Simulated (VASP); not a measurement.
# HRh64 (a cell with a defect) in VASP: single point with PBE

Aim: the single point of HRh64 (a cell with a defect) with PBE.

All numbers are computed with VASP 6.6.1; they aren't measurements. Logs are shortened: lines on timing, memory, paths and dates and some standing lists are left out, and cuts for length are marked.

## 1. The cell of the first run

The cell holds a defect, 65 atoms: a = 10.832 Å, b = 10.832 Å, c = 10.832 Å, α = 60.00°, β = 60.00°, γ = 60.00°.

## 2. Single point, PBE

INCAR reads:

```
PREC     = Accurate       # precision mode
ENCUT    = 520            # plane-wave cutoff, eV
EDIFF    = 1E-7           # SCF threshold, eV
ISMEAR   = 1              # smearing method
SIGMA    = 0.1            # smearing width, eV
LREAL    = Auto         
LASPH    = True           # aspherical terms in the spheres
NELM     = 100            # most SCF steps
ALGO     = Normal         # electronic algorithm
ISIF     = 2              # what is computed and relaxed
LWAVE    = False          # write WAVECAR
LCHARG   = False          # write CHGCAR
GGA      = PE             # functional
NBANDS   = 518            # bands
KPAR     = 2            
NCORE    = 2
```

KPOINTS reads:

```
Automatic mesh
0
Gamma
  2 2 2
```

POSCAR reads:

```
HRh64
1.0
    0.0000000000      7.6592697700      7.6592697700
    7.6592697700      0.0000000000      7.6592697700
    7.6592697700      7.6592697700      0.0000000000
Rh H
64 1
Direct
    0.0000488683     -0.0003467586     -0.0000387168
    0.0000553475     -0.0003391608      0.2504346647
   -0.0001928186      0.0001308989      0.5001951347
   -0.0002112000      0.0001381630      0.7499809698
   -0.0026237895      0.2474984599      0.0025989824
   -0.0006531196      0.2494452131      0.2517837396
   -0.0001975537      0.2499411765      0.5001601599
   -0.0006550805      0.2494511588      0.7494809952
   -0.0025762604      0.5025237362      0.0025687178
    0.0000420667      0.4998976399      0.2504139053
    0.0000746109      0.4998810795      0.4997235841
   -0.0025930184      0.5025402693      0.7475660975
    0.0000635052      0.7503596431     -0.0000581958
   -0.0003915182      0.7501207131      0.2502050337
    0.0000759706      0.7503538002      0.4997478141
   -0.0006273453      0.7517461193      0.7494882318
    0.2504881200     -0.0017078549      0.0006480217
    0.2497893820     -0.0003414532      0.2504292617
    0.2502410160     -0.0000772426      0.4999747723
    0.2497479116     -0.0003327012      0.7502447026
    0.2524471384      0.2474859934      0.0025960503
    0.2497708431      0.2501305070      0.2504271205
    0.2497723496      0.2501535278      0.4997086280
    0.2524767905      0.2474620391      0.7475029786
    0.2504949811      0.5005770507      0.0006357963
    0.2500292250      0.5001084036      0.2499764721
    0.2505081959      0.5005837290      0.4983389658
    0.2524699339      0.5025848970      0.7475047772
    0.2500103911      0.7498744570      0.0002277799
    0.2500429684      0.7499146592      0.2499812047
    0.2497951329      0.7503887510      0.4997031815
    0.2497866105      0.7503852849      0.7501965519
    0.5002736987     -0.0003362538     -0.0000749813
    0.4999367272      0.0000009531      0.2500966159
    0.4999206454      0.0000206894      0.5001023560
    0.5002785604     -0.0003657778      0.7502478935
    0.5002668516      0.2501565142     -0.0000794671
    0.5000185970      0.2497176557      0.2501799369
    0.5003103697      0.2501408798      0.4997299754
    0.5016707157      0.2494477540      0.7494779640
    0.4997841904      0.5001002437      0.0002084602
    0.4998312233      0.5001084213      0.2499657815
    0.5003023590      0.4998435133      0.4997222234
    0.5002888215      0.4998795120      0.7502107517
    0.4998145997      0.7498890674      0.0001964899
    0.5000308294      0.7501089564      0.2501844659
    0.4999342070      0.7500273532      0.5000808281
    0.5000003098      0.7501048620      0.7498036289
    0.7498049089     -0.0000956673      0.0004009961
    0.7498995453      0.0000087666      0.2501099130
    0.7498148143     -0.0001104824      0.5000210777
    0.7500475156      0.0001017121      0.7499924546
    0.7495403875      0.2501448440     -0.0000306182
    0.7495767101      0.2501368856      0.2504440057
    0.7500617701      0.2498918266      0.5001856265
    0.7500303356      0.2499277184      0.7499683497
    0.7482228612      0.5005767054      0.0006438923
    0.7495857709      0.4998802710      0.2504153496
    0.7498209245      0.5003466139      0.4999730347
    0.7495681619      0.4998852638      0.7502413763
    0.7495734964      0.7503489374     -0.0000420126
    0.7498902357      0.7500363640      0.2501112740
    0.7498995263      0.7500359699      0.5000988622
    0.7495619855      0.7503432204      0.7502499525
    0.1253045902      0.3747608285      0.8748013289
```

Potentials or basis: VASP PAW PBE potentials, release 64 (Rh_pv, H).

The run is started by

```bash
> cat potpaw_PBE.64/Rh_pv/POTCAR potpaw_PBE.64/H/POTCAR > POTCAR
> mpirun -np 8 vasp_std > vasp.out
```

OUTCAR:

```text
PREC = Accurate
   ENCUT = 520
   EDIFF = 1E-7
   ISMEAR = 1
   LREAL = Auto
   LASPH = True
   NELM = 100
   ISIF = 2
   GGA = PE

 ion  position               nearest neighbor table
   1  0.000  1.000  1.000-   5 2.68  13 2.70  20 2.70   4 2.71  29 2.71  14 2.71  49 2.71  17 2.71
                             8 2.71  50 2.71   2 2.71  53 2.71
   2  0.000  1.000  0.250-   5 2.68  15 2.70  18 2.71  30 2.71   3 2.71  14 2.71  51 2.71   6 2.71
                            17 2.71  50 2.71  54 2.71   1 2.71
   3  1.000  0.000  0.500-  16 2.70   6 2.70  55 2.71  52 2.71   4 2.71   7 2.71  31 2.71  15 2.71
                             2 2.71  18 2.71  51 2.71  19 2.71
   4  1.000  0.000  0.750-   8 2.70  16 2.70  52 2.71  56 2.71   3 2.71   7 2.71  20 2.71   1 2.71
                            13 2.71  32 2.71  49 2.71  19 2.71
   5  0.997  0.247  0.003-  65 1.95  54 2.68  53 2.68   1 2.68   2 2.68  57 2.72   6 2.72   8 2.72
                            17 2.72   9 2.76  12 2.76  21 2.76  24 2.76
   6  0.999  0.249  0.252-  55 2.70   7 2.70   3 2.70  22 2.71  54 2.71  58 2.71   2 2.71  18 2.71
                            10 2.71   5 2.72  21 2.72   9 2.72
   7  1.000  0.250  0.500-   8 2.70   6 2.70  55 2.71  56 2.71   3 2.71   4 2.71  23 2.71  22 2.71
                            10 2.71  11 2.71  59 2.71  19 2.71
   8  0.999  0.249  0.749-  56 2.70   4 2.70   7 2.70  20 2.71  11 2.71  23 2.71  60 2.71   1 2.71
                            53 2.71  24 2.72   5 2.72  12 2.72
   9  0.997  0.503  0.003-  65 1.96  61 2.68  10 2.68  13 2.68  58 2.68  25 2.72  57 2.72   6 2.72
[... 96 lines left out ...]
                            54 2.71   5 2.72  12 2.72   9 2.72
  58  0.750  0.500  0.250-   9 2.68  43 2.70  54 2.71  42 2.71  55 2.71  46 2.71  59 2.71   6 2.71
                            57 2.71  62 2.71  61 2.71  10 2.71
  59  0.750  0.500  0.500-  62 2.71  47 2.71  63 2.71  44 2.71  10 2.71  43 2.71  11 2.71  58 2.71
                            60 2.71   7 2.71  56 2.71  55 2.71
  60  0.750  0.500  0.750-  12 2.68  44 2.70  53 2.71  56 2.71  41 2.71  48 2.71  59 2.71  57 2.71
                             8 2.71  63 2.71  64 2.71  11 2.71
  61  0.750  0.750  1.000-   9 2.68  33 2.70  64 2.70  52 2.71  45 2.71  46 2.71  49 2.71  57 2.71
                            16 2.71  62 2.71  58 2.71  13 2.71
  62  0.750  0.750  0.250-  59 2.71  46 2.71  49 2.71  14 2.71  34 2.71  47 2.71  50 2.71  63 2.71
                            10 2.71  61 2.71  58 2.71  13 2.71
  63  0.750  0.750  0.500-  51 2.71  59 2.71  14 2.71  48 2.71  47 2.71  50 2.71  35 2.71  62 2.71
                            64 2.71  60 2.71  15 2.71  11 2.71
  64  0.750  0.750  0.750-  12 2.68  36 2.70  61 2.70  45 2.71  52 2.71  51 2.71  48 2.71  57 2.71
                            16 2.71  63 2.71  60 2.71  15 2.71
  65  0.125  0.375  0.875-  24 1.95  21 1.95  28 1.95  12 1.95   5 1.95   9 1.96

  LATTYP: Found a face centered cubic cell.
 ALAT       =    15.3185395400

  Lattice vectors:

 A1 = (   0.0000000000,   7.6592697700,   7.6592697700)
 A2 = (   7.6592697700,   0.0000000000,   7.6592697700)
 A3 = (   7.6592697700,   7.6592697700,   0.0000000000)

Analysis of symmetry for initial positions (statically):
=====================================================================
 Subroutine PRICEL returns:
 Original cell was already a primitive cell.

 Routine SETGRP: Setting up the symmetry group for a
 face centered cubic supercell.

 Subroutine GETGRP returns: Found  1 space group operations
 (whereof  1 operations were pure point group operations)
 out of a pool of 48 trial point group operations.

The static configuration has the point symmetry C_1 .

Analysis of symmetry for dynamics (positions and initial velocities):
=====================================================================
 Subroutine PRICEL returns:
 Original cell was already a primitive cell.

 Routine SETGRP: Setting up the symmetry group for a
 face centered cubic supercell.

 Subroutine GETGRP returns: Found  1 space group operations
 (whereof  1 operations were pure point group operations)
 out of a pool of 48 trial point group operations.

The dynamic configuration has the point symmetry C_1 .

[... 182 lines left out ...]
  0.500000  0.000000  0.000000      1.000000
  0.000000  0.500000  0.000000      1.000000
  0.000000  0.000000  0.500000      1.000000
  0.500000  0.500000  0.500000      1.000000
  0.500000  0.500000  0.000000      1.000000
  0.000000  0.500000  0.500000      1.000000
  0.500000  0.000000  0.500000      1.000000
   k-points           NKPTS =      8   k-points in BZ     NKDIM =      8   number of bands    NBANDS=    518
   number of dos      NEDOS =    301   number of ions     NIONS =     65
   total plane-waves  NPLWV = 592704
   dimension x,y,z NGX =    84 NGY =   84 NGZ =   84
   dimension x,y,z NGXF=   168 NGYF=  168 NGZF=  168
   ions per type =              64   1
   NGX,Y,Z   is equivalent  to a cutoff of  12.89, 12.89, 12.89 a.u.
   NGXF,Y,Z  is equivalent  to a cutoff of  25.78, 25.78, 25.78 a.u.
 SYSTEM =  unknown system
   PREC   = accura    normal or accurate (medium, high low for compatibility)
   ISTART =      0    job   : 0-new  1-cont  2-samecut
   ICHARG =      2    charge: 1-file 2-atom 10-const
   ISPIN  =      1    spin polarized calculation?
   LNONCOLLINEAR =      F non collinear calculations
   LSORBIT =      F    spin-orbit coupling
   LASPH  =      T    aspherical Exc in radial PAW
   ENCUT  =  520.0 eV  38.22 Ry    6.18 a.u.  20.14 20.14 20.14*2*pi/ulx,y,z
   NELM   =    100;   NELMIN=  2; NELMDL= -5     # of ELM steps
   EDIFF  = 0.1E-06   stopping-criterion for ELM
   LREAL  =      T    real-space projection
   EDIFFG = 0.1E-05   stopping-criterion for IOM
   NSW    =      0    number of steps for IOM
   IBRION =     -1    ionic relax: 0-MD 1-quasi-New 2-CG
   NFREE  =      0    steps in history (QN), initial steepest desc. (CG)
   ISIF   =      2    stress and relaxation
   ISYM   =      2    0-nonsym 1-usesym 2-fastsym
   POTIM  = 0.5000    time-step for ionic-motion
   TEBEG  =    0.0;   TEEND  =   0.0 temperature during run
   PSTRESS=    0.0 pullay stress
   NELECT =     961.0000    total number of electrons
   NUPDOWN=      -1.0000    fix difference up-down
   EMIN   =  10.00;   EMAX   =-10.00  energy-range for DOS
   EFERMI =   0.00;   METHOD = LEGACY
   ISMEAR =     1;   SIGMA  =   0.10  broadening in eV -4-tet -1-fermi 0-gaus
   EFERMI_NEDOS =   21; number of points for ismear=-14 and -15
   IALGO  =     38    algorithm
   IMIX   =      4    mixing-type and parameters
     AMIX     =   0.40;   BMIX     =  1.00
     AMIX_MAG =   1.60;   BMIX_MAG =  1.00
  volume/ion in A,a.u.               =      13.83        93.30
  Fermi-wavevector in a.u.,A,eV,Ry     =   1.674115  3.163618 38.132514  2.802661
  Thomas-Fermi vector in A             =   2.758967
   LORBIT       =      0    0 simple, 1 ext, 2 COOP (PROOUT), +10 PAW based schemes
   GGA     = PE    functional components
   LHFCALC =     F    Hartree Fock is set to
   AEXX    =    0.0000 exact exchange contribution
   IVDW    =     0    specifies the selected vdW correction
   LEPSILON=     F    determine dielectric tensor
   LRPA    =     F    only Hartree local field effects (RPA)
 non-spin polarized calculation
 Methfessel and Paxton  Order N= 1 SIGMA  =   0.10
  energy-cutoff  :      520.00
  volume of cell :      898.65
 maximum number of plane-waves:     24308
 NGX is ok and might be reduce to    84

 number of electron     961.0000224 magnetization

 Free energy of the ion-electron system (eV)
  ---------------------------------------------------
  ext. energy  EPLUGINS =         0.00000000
  ---------------------------------------------------
  free energy    TOTEN  =      -465.72338274 eV

  energy without entropy =     -465.80257961  energy(sigma->0) =     -465.74978170

 E-fermi :  11.5801     XC(G=0): -13.9017

 val. band max:       11.5593213506   @ k =   0.5000   0.5000   0.5000
 cond. band min:      11.6304638524   @ k =   0.5000   0.5000   0.5000
 fundamental gap:      0.0711425018
 Fermi energy:        11.5801495978

 k-point     1 :       0.0000    0.0000    0.0000
  band No.  band energies     occupation
      1     -35.4575      2.00000
      2     -35.4434      2.00000
      3     -35.4434      2.00000
      4     -35.4434      2.00000
      5     -35.4071      2.00000
      6     -35.4071      2.00000
[... 3949 lines left out ...]
    491      11.6824     -0.05462
    492      11.6889     -0.06395
 [bands above 492 left out]

------------------------ aborting loop because EDIFF is reached ----------------------------------------

  FORCE on cell =-STRESS in cart. coord.  units (eV):
  Direction    XX          YY          ZZ          XY          YZ          ZX
  --------------------------------------------------------------------------------------
  -------------------------------------------------------------------------------------
  Total        8.3943698      8.3940222      8.3947574      0.0000398     -0.0000834      0.0017354
  in kB       14.9660290     14.9654095     14.9667202      0.0000709     -0.0001487      0.0030939
  external PRESSURE =      14.9660529 kB  Pullay stress =       0.0000000 kB

 VOLUME and BASIS-vectors are now :
 -----------------------------------------------------------------------------
  energy-cutoff  :      520.00
  volume of cell :      898.65
      direct lattice vectors                 reciprocal lattice vectors
     0.000000000  7.659269770  7.659269770    -0.065280375  0.065280375  0.065280375
     7.659269770  0.000000000  7.659269770     0.065280375 -0.065280375  0.065280375
     7.659269770  7.659269770  0.000000000     0.065280375  0.065280375 -0.065280375

 POSITION                                       TOTAL-FORCE (eV/Angst)
 -----------------------------------------------------------------------------------
     15.31559      7.65935      7.65699         0.001328     -0.001293      0.001862
      9.57482      1.91857      7.65710         0.000275     -0.000333      0.001460
      3.83213     11.48892      7.65880        -0.002841      0.000159      0.000926
      5.74536     13.40196      7.65871        -0.001103      0.002457      0.001406
      1.91556      7.65908      9.53483        -0.000088      0.000646     -0.007372
      3.83905      9.58275      9.56484        -0.000485      0.000064      0.000537
[... 57 lines left out ...]
     11.49345     11.48746     11.48818        -0.000993      0.001103      0.001678
      9.57073      7.66008      3.83014         0.003270     -0.000515     -0.000744
 -----------------------------------------------------------------------------------
    total drift:                               -0.007702     -0.000896      0.005937

  FREE ENERGIE OF THE ION-ELECTRON SYSTEM (eV)
  ---------------------------------------------------
  free  energy   TOTEN  =      -465.7233827394 eV

  energy  without entropy=     -465.8025796129  energy(sigma->0) =     -465.74978170
```

Wall time 51 min (8 MPI ranks of Intel Xeon Platinum 8488C (Sapphire Rapids), shared host); peak memory 0.84 GiB.

What came out:

```
Free energy            : -465.7234 eV
Pressure               : 1.5 GPa
Largest force          : 0.009 eV/Å
Band gap on the k mesh : zero (an odd number of electrons rules out a gap without spin polarisation)
```

Forces in eV/Å, atoms in the order of the input:
```
Rh   0.001 -0.001  0.002
Rh   0.000  0.000  0.001
Rh  -0.003  0.000  0.001
Rh  -0.001  0.002  0.001
Rh   0.000  0.001 -0.007
Rh   0.000  0.000  0.001
Rh  -0.001  0.002  0.001
Rh   0.002  0.001 -0.001
Rh   0.007  0.000  0.000
Rh  -0.002  0.000  0.001
Rh   0.002  0.001 -0.001
Rh   0.000 -0.009 -0.001
Rh  -0.001  0.000 -0.002
Rh  -0.003  0.001  0.001
Rh   0.000  0.000 -0.001
Rh   0.000  0.001 -0.002
Rh   0.001  0.000 -0.001
Rh   0.000 -0.002  0.001
Rh   0.002 -0.003 -0.003
Rh  -0.001  0.001  0.001
Rh   0.000  0.008  0.000
Rh   0.000 -0.001  0.002
Rh   0.001  0.002  0.001
Rh  -0.008  0.001  0.000
Rh   0.001  0.000  0.000
Rh   0.001 -0.001  0.000
Rh   0.001  0.001  0.000
Rh   0.000  0.001  0.006
Rh  -0.001 -0.003  0.002
Rh  -0.002 -0.001 -0.002
Rh   0.000  0.002 -0.002
Rh   0.000  0.001 -0.002
Rh   0.002 -0.001  0.000
Rh   0.001 -0.001  0.000
Rh  -0.001 -0.001 -0.001
Rh   0.001 -0.002  0.001
Rh   0.000  0.000 -0.002
Rh   0.002 -0.001  0.001
Rh   0.001 -0.002 -0.003
Rh   0.001  0.000 -0.002
Rh  -0.001  0.001  0.003
Rh   0.000  0.001  0.000
Rh   0.003 -0.001  0.000
Rh   0.000 -0.002 -0.002
Rh   0.000  0.000  0.001
Rh  -0.002 -0.002 -0.001
Rh   0.000  0.000  0.000
Rh   0.002  0.002 -0.001
Rh  -0.002 -0.001  0.003
Rh   0.000  0.000 -0.001
Rh   0.001  0.001  0.004
Rh   0.001 -0.001  0.000
Rh  -0.002  0.001  0.003
Rh  -0.001  0.000  0.001
Rh   0.000 -0.003  0.000
Rh  -0.001  0.000 -0.001
Rh   0.001  0.000 -0.001
Rh  -0.001  0.000  0.000
Rh  -0.003  0.002 -0.002
Rh  -0.002  0.000  0.000
Rh  -0.001  0.001  0.001
Rh  -0.001  0.001  0.001
Rh  -0.001  0.000  0.000
Rh  -0.001  0.001  0.002
H    0.003 -0.001 -0.001
```

Levels at points of the mesh, in eV from the Fermi level:
```tsv
k point	band 481	band 482	band 483	band 484	band 485	band 486	band 487	band 488
(0.00, 0.00, 0.00)	0.33	0.51	0.51	0.52	0.53	0.53	0.53	0.54
(0.50, 0.00, 0.00)	-0.08	-0.08	-0.04	-0.04	-0.04	-0.02	-0.02	-0.02
(0.00, 0.50, 0.00)	-0.08	-0.08	-0.04	-0.04	-0.04	-0.02	-0.02	-0.02
(0.00, 0.00, 0.50)	-0.08	-0.08	-0.04	-0.04	-0.04	-0.02	-0.02	-0.02
(0.50, 0.50, 0.50)	-0.08	-0.08	-0.04	-0.04	-0.04	-0.02	-0.02	-0.02
(0.50, 0.50, 0.00)	0.09	0.09	0.10	0.10	0.10	0.10	0.10	0.10
(0.00, 0.50, 0.50)	0.09	0.09	0.10	0.10	0.10	0.10	0.10	0.10
(0.50, 0.00, 0.50)	0.09	0.09	0.10	0.10	0.10	0.10	0.10	0.10
```

The gap in the log of VASP goes by the Fermi energy; the results here count the filled bands.